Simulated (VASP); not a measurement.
# MoS2 (P-3m1) in VASP: a series of runs

The runs below take MoS2 through single point, with r2SCAN.

Everything below comes from runs of VASP 6.6.1. Logs are shortened: lines on timing, memory, paths and dates and some standing lists are left out, and cuts for length are marked.

### Step 1. The cell of the first run

It takes space group P-3m1 (No. 164, trigonal). Conventional cell: a = 3.162 Å, b = 3.162 Å, c = 6.184 Å, α = 90.00°, β = 90.00°, γ = 120.00°. Within 3.2 Å of Mo (site symmetry -3m) lie 6 S at 2.37 Å and 6 Mo at 3.16 Å. Within 3.2 Å of S (site symmetry 3m) lie 3 Mo at 2.37 Å and 6 S at 3.16 Å.

### Step 2. Single point, r2SCAN

Input file POSCAR:

```
MoS2
1.0
    3.1615798804      0.0000000000      0.0000000000
   -1.5807894504      2.7380078265      0.0000000000
    0.0000000000      0.0000000000      6.1836108624
Mo S
1 2
Direct
    0.0000000000      0.0000000000      0.5000000000
    0.3333333333      0.6666666667      0.2553190000
    0.6666666667      0.3333333333      0.7446810000
```

Input file INCAR.step1:

```
SYSTEM = MoS2
PREC = Accurate
ENCUT = 550
ISMEAR = -1
SIGMA = 0.15
LREAL = .FALSE.
LASPH = .TRUE.
NELM = 120
NBANDS = 20
GGA = PE
ALGO = Normal
EDIFF = 1E-5
LWAVE = .TRUE.
LCHARG = .FALSE.
GGA_COMPAT = .FALSE.
```

Input file INCAR.step2:

```
SYSTEM = MoS2
PREC = Accurate
ENCUT = 550
EDIFF = 1E-6
ISMEAR = -1
SIGMA = 0.15
LREAL = .FALSE.
LASPH = .TRUE.
NELM = 120
ALGO = Normal
ISIF = 2
LWAVE = .FALSE.
LCHARG = .FALSE.
METAGGA = R2SCAN
LMIXTAU = .TRUE.
NBANDS = 20
ISTART = 1
GGA_COMPAT = .FALSE.
```

Input file KPOINTS:

```
regular mesh
0
G
  8 8 4
  0 0 0
```

Potentials or basis: VASP PAW PBE potentials, release 64 (Mo_sv, S).

Started as:

```console
cat potpaw_PBE.64/Mo_sv/POTCAR potpaw_PBE.64/S/POTCAR > POTCAR
cp INCAR.step1 INCAR
mpirun -np 1 vasp_std > vasp.out
cp INCAR.step2 INCAR
mpirun -np 1 vasp_std > vasp.out
```

OUTCAR:

```text
SYSTEM = MoS2
   PREC = Accurate
   ENCUT = 550
   EDIFF = 1E-6
   ISMEAR = -1
   LREAL = .FALSE.
   LASPH = .TRUE.
   NELM = 120
   ISIF = 2
   METAGGA = R2SCAN
   ISTART = 1

 ion  position               nearest neighbor table
   1  0.000  0.000  0.500-   2 2.37   3 2.37   3 2.37   2 2.37   3 2.37   2 2.37
   2  0.333  0.667  0.255-   1 2.37   1 2.37   1 2.37
   3  0.667  0.333  0.745-   1 2.37   1 2.37   1 2.37

  LATTYP: Found a hexagonal cell.
 ALAT       =     3.1615798804
 C/A-ratio  =     1.9558610240

  Lattice vectors:

 A1 = (   3.1615798804,   0.0000000000,   0.0000000000)
 A2 = (  -1.5807894504,   2.7380078265,   0.0000000000)
 A3 = (   0.0000000000,   0.0000000000,   6.1836108624)

Analysis of symmetry for initial positions (statically):
=====================================================================
 Subroutine PRICEL returns:
 Original cell was already a primitive cell.

 Routine SETGRP: Setting up the symmetry group for a
 hexagonal supercell.

 Subroutine GETGRP returns: Found 12 space group operations
 (whereof 12 operations were pure point group operations)
 out of a pool of 24 trial point group operations.

The static configuration has the point symmetry D_3d.

Analysis of symmetry for dynamics (positions and initial velocities):
=====================================================================
 Subroutine PRICEL returns:
 Original cell was already a primitive cell.

 Routine SETGRP: Setting up the symmetry group for a
 hexagonal supercell.

 Subroutine GETGRP returns: Found 12 space group operations
 (whereof 12 operations were pure point group operations)
 out of a pool of 24 trial point group operations.

The dynamic configuration has the point symmetry D_3d.

 Subroutine INISYM returns: Found 12 space group operations
 (whereof 12 operations are pure point group operations),
 and found     1 'primitive' translations

----------------------------------------------------------------------------------------

                                     Primitive cell

  volume of cell :      53.5280

  direct lattice vectors                    reciprocal lattice vectors
     3.161579880  0.000000000  0.000000000     0.316297559  0.182614469  0.000000000
    -1.580789450  2.738007827  0.000000000     0.000000000  0.365229051  0.000000000
     0.000000000  0.000000000  6.183610862     0.000000000  0.000000000  0.161717809

  length of vectors
     3.161579880  3.161579059  6.183610862     0.365228956  0.365229051  0.161717809

  position of ions in fractional coordinates (direct lattice)
     0.000000000  0.000000000  0.500000000
     0.333333333  0.666666667  0.255319000
     0.666666667  0.333333333  0.744681000

  ion indices of the primitive-cell ions
   primitive index   ion index
                 1           1
                 2           2
                 3           3

----------------------------------------------------------------------------------------

 KPOINTS: regular mesh

Automatic generation of k-mesh.
 Grid dimensions read from file:
 generate k-points for:    8    8    4

 Generating k-lattice:

  Cartesian coordinates                     Fractional coordinates (reciprocal lattice)
     0.039537195  0.022826809  0.000000000     0.125000000 -0.000000000  0.000000000
     0.000000000  0.045653631  0.000000000     0.000000000  0.125000000  0.000000000
     0.000000000  0.000000000  0.040429452     0.000000000  0.000000000  0.250000000

  Length of vectors
     0.045653620  0.045653631  0.040429452

  Shift w.r.t. Gamma in fractional coordinates (k-lattice)
     0.000000000  0.000000000  0.000000000

 Subroutine IBZKPT returns following result:
 ===========================================

 Found     35 irreducible k-points:

 Following reciprocal coordinates:
            Coordinates               Weight
  0.000000  0.000000  0.000000      1.000000
  0.125000 -0.000000  0.000000      6.000000
  0.250000 -0.000000  0.000000      6.000000
  0.375000 -0.000000  0.000000      6.000000
  0.500000 -0.000000  0.000000      3.000000
  0.125000  0.125000  0.000000      6.000000
[... 16 lines left out ...]
 -0.125000  0.500000  0.250000     12.000000
  0.250000  0.250000  0.250000     12.000000
 [... further k-points ...]
   k-points           NKPTS =     35   k-points in BZ     NKDIM =     35   number of bands    NBANDS=     20
   number of dos      NEDOS =    301   number of ions     NIONS =      3
   total plane-waves  NPLWV =  27648
   dimension x,y,z NGX =    24 NGY =   24 NGZ =   48
   dimension x,y,z NGXF=    48 NGYF=   48 NGZF=   96
   ions per type =               1   2
   NGX,Y,Z   is equivalent  to a cutoff of  12.62, 12.62, 12.90 a.u.
   NGXF,Y,Z  is equivalent  to a cutoff of  25.24, 25.24, 25.81 a.u.
 SYSTEM =  MoS2
   PREC   = accura    normal or accurate (medium, high low for compatibility)
   ISTART =      1    job   : 0-new  1-cont  2-samecut
   ICHARG =      0    charge: 1-file 2-atom 10-const
   ISPIN  =      1    spin polarized calculation?
   LNONCOLLINEAR =      F non collinear calculations
   LSORBIT =      F    spin-orbit coupling
   LASPH  =      T    aspherical Exc in radial PAW
   ENCUT  =  550.0 eV  40.42 Ry    6.36 a.u.   6.05  6.05 11.82*2*pi/ulx,y,z
   NELM   =    120;   NELMIN=  2; NELMDL=  0     # of ELM steps
   EDIFF  = 0.1E-05   stopping-criterion for ELM
   LREAL  =      F    real-space projection
   EDIFFG = 0.1E-04   stopping-criterion for IOM
   NSW    =      0    number of steps for IOM
   IBRION =     -1    ionic relax: 0-MD 1-quasi-New 2-CG
   NFREE  =      0    steps in history (QN), initial steepest desc. (CG)
   ISIF   =      2    stress and relaxation
   ISYM   =      2    0-nonsym 1-usesym 2-fastsym
   POTIM  = 0.5000    time-step for ionic-motion
   TEBEG  =    0.0;   TEEND  =   0.0 temperature during run
   PSTRESS=    0.0 pullay stress
   NELECT =      26.0000    total number of electrons
   NUPDOWN=      -1.0000    fix difference up-down
   EMIN   =  10.00;   EMAX   =-10.00  energy-range for DOS
   EFERMI =   0.00;   METHOD = LEGACY
   ISMEAR =    -1;   SIGMA  =   0.15  broadening in eV -4-tet -1-fermi 0-gaus
   EFERMI_NEDOS =   21; number of points for ismear=-14 and -15
   IALGO  =     38    algorithm
   IMIX   =      4    mixing-type and parameters
     AMIX     =   0.40;   BMIX     =  1.00
     AMIX_MAG =   1.60;   BMIX_MAG =  1.00
  volume/ion in A,a.u.               =      17.84       120.41
  Fermi-wavevector in a.u.,A,eV,Ry     =   1.286883  2.431856 22.532159  1.656067
  Thomas-Fermi vector in A             =   2.418930
   LORBIT       =      0    0 simple, 1 ext, 2 COOP (PROOUT), +10 PAW based schemes
   METAGGA = R2SCAN    functional components
   LHFCALC =     F    Hartree Fock is set to
   AEXX    =    0.0000 exact exchange contribution
   IVDW    =     0    specifies the selected vdW correction
   LEPSILON=     F    determine dielectric tensor
   LRPA    =     F    only Hartree local field effects (RPA)
 non-spin polarized calculation
  energy-cutoff  :      550.00
  volume of cell :       53.53
 maximum number of plane-waves:      1590
   NGX = 13   NGY = 13   NGZ = 23

 number of electron      25.9999998 magnetization

 Free energy of the ion-electron system (eV)
  ---------------------------------------------------
  ext. energy  EPLUGINS =         0.00000000
  ---------------------------------------------------
  free energy    TOTEN  =       -44.09337817 eV

  energy without entropy =      -43.99829837  energy(sigma->0) =      -44.04583827

 E-fermi :   7.6248     XC(G=0): -11.4304

 val. band max:        7.6122308166   @ k =   0.0000   0.0000   0.5000
 cond. band min:       7.6319792458   @ k =   0.3750   0.2500   0.2500
 fundamental gap:      0.0197484292
 Fermi energy:         7.6248384573

 k-point     1 :       0.0000    0.0000    0.0000
  band No.  band energies     occupation
      1     -56.1269      2.00000
      2     -29.4995      2.00000
      3     -29.3898      2.00000
      4     -29.3898      2.00000
      5      -8.3547      2.00000
      6      -6.6482      2.00000
[... 12 lines left out ...]
     19      15.1077      0.00000
     20      17.7165      0.00000

 k-point     2 :       0.1250   -0.0000    0.0000
  band No.  band energies     occupation
      1     -56.1201      2.00000
      2     -29.4858      2.00000
      3     -29.4558      2.00000
      4     -29.4047      2.00000
      5      -8.0876      2.00000
      6      -6.6068      2.00000
[... 12 lines left out ...]
     19      15.7538      0.00000
     20      17.2857      0.00000

 k-point     3 :       0.2500   -0.0000    0.0000
  band No.  band energies     occupation
      1     -56.1037      2.00000
      2     -29.6132      2.00000
      3     -29.4520      2.00000
      4     -29.4406      2.00000
      5      -7.3857      2.00000
      6      -6.4892      2.00000
[... 12 lines left out ...]
     19      16.1711      0.00000
     20      16.6135      0.00000

 k-point     4 :       0.3750   -0.0000    0.0000
  band No.  band energies     occupation
      1     -56.0872      2.00000
      2     -29.7666      2.00000
      3     -29.4763      2.00000
      4     -29.4183      2.00000
      5      -6.7327      2.00000
      6      -6.1383      2.00000
[... 12 lines left out ...]
     19      15.1211      0.00000
     20      16.0799      0.00000

 k-point     5 :       0.5000   -0.0000    0.0000
  band No.  band energies     occupation
      1     -56.0804      2.00000
      2     -29.8292      2.00000
      3     -29.4910      2.00000
      4     -29.4042      2.00000
      5      -6.6122      2.00000
      6      -5.7326      2.00000
[... 12 lines left out ...]
     19      15.4030      0.00000
     20      16.5999      0.00000
[... 353 lines left out ...]
      6      -6.4992      2.00000
[... 12 lines left out ...]
     19      16.1950      0.00000
     20      16.7771      0.00000

 k-point    22 :       0.3750    0.1250    0.2500
  band No.  band energies     occupation
      1     -56.0804      2.00000
      2     -29.7945      2.00000
      3     -29.5273      2.00000
      4     -29.4043      2.00000
      5      -6.5561      2.00000
      6      -5.8009      2.00000
[... 12 lines left out ...]
     19      15.2539      0.00000
     20      16.5365      0.00000

 k-point    23 :      -0.1250    0.5000    0.2500
  band No.  band energies     occupation
      1     -56.0804      2.00000
      2     -29.7945      2.00000
      3     -29.5273      2.00000
      4     -29.4043      2.00000
      5      -6.5026      2.00000
      6      -5.8767      2.00000
[... 12 lines left out ...]
     19      15.3187      0.00000
     20      16.6656      0.00000

 k-point    24 :       0.2500    0.2500    0.2500
  band No.  band energies     occupation
      1     -56.0804      2.00000
      2     -29.7460      2.00000
      3     -29.5775      2.00000
      4     -29.4044      2.00000
      5      -6.3070      2.00000
      6      -6.0993      2.00000
[... 12 lines left out ...]
     19      15.7053      0.00000
     20      17.1797      0.00000

 [... further k-points ...]

------------------------ aborting loop because EDIFF is reached ----------------------------------------

  FORCE on cell =-STRESS in cart. coord.  units (eV):
  Direction    XX          YY          ZZ          XY          YZ          ZX
  --------------------------------------------------------------------------------------
  -------------------------------------------------------------------------------------
  Total        3.2236677      3.2236662      3.5987448      0.0000006      0.0000000      0.0000000
  in kB       96.4894565     96.4894096    107.7161029      0.0000173      0.0000000      0.0000000
  external PRESSURE =     100.2316563 kB  Pullay stress =       0.0000000 kB

 VOLUME and BASIS-vectors are now :
 -----------------------------------------------------------------------------
  energy-cutoff  :      550.00
  volume of cell :       53.53
      direct lattice vectors                 reciprocal lattice vectors
     3.161579880  0.000000000  0.000000000     0.316297559  0.182614469  0.000000000
    -1.580789450  2.738007827  0.000000000     0.000000000  0.365229051  0.000000000
     0.000000000  0.000000000  6.183610862     0.000000000  0.000000000  0.161717809

 POSITION                                       TOTAL-FORCE (eV/Angst)
 -----------------------------------------------------------------------------------
      0.00000      0.00000      3.09181         0.000000      0.000000      0.000000
      0.00000      1.82534      1.57879        -0.000000     -0.000000     -1.169388
      1.58079      0.91267      4.60482         0.000000      0.000000      1.169388
 -----------------------------------------------------------------------------------
    total drift:                                0.000000      0.000000      0.000000

  FREE ENERGIE OF THE ION-ELECTRON SYSTEM (eV)
  ---------------------------------------------------
  free  energy   TOTEN  =       -44.0933781731 eV

  energy  without entropy=      -43.9982983704  energy(sigma->0) =      -44.04583827
```

Wall time 2.3 min (1 thread of Intel Xeon (Emerald Rapids), shared host); peak memory 0.19 GiB.

What came out:

```yaml
Free_energy: -44.0934 eV
Pressure: 10.0 GPa
Largest_force: 1.169 eV/Å
Band_gap_on_the_k_mesh: zero (bands 13 and 14 overlap by 0.67 eV)
```

Forces on the atoms (eV/Å):
```
Mo   0.000  0.000  0.000
S    0.000  0.000 -1.169
S    0.000  0.000  1.169
```

Levels at points of the mesh, in eV from the Fermi level:
| k point | band 11 | band 12 | band 13 | band 14 | band 15 | band 16 |
| --- | --- | --- | --- | --- | --- | --- |
| (0.00, 0.00, 0.00) | -1.22 | -1.09 | -1.09 | -0.35 | -0.35 | 3.63 |
| (0.50, 0.00, 0.00) | -3.55 | -1.97 | -1.89 | 1.13 | 2.00 | 4.12 |
| (0.00, 0.00, 0.50) | -1.10 | -1.10 | -0.43 | -0.43 | -0.01 | 3.82 |
| (0.50, 0.00, 0.50) | -2.65 | -2.35 | -1.80 | 1.13 | 2.04 | 3.71 |

Caveat: the cell stands under pressure; the PAW data sets were made with another functional, which shifts forces and pressure a little.

[end of part 1 of 2]

The gap in the log of VASP goes by the Fermi energy; the results here count the filled bands.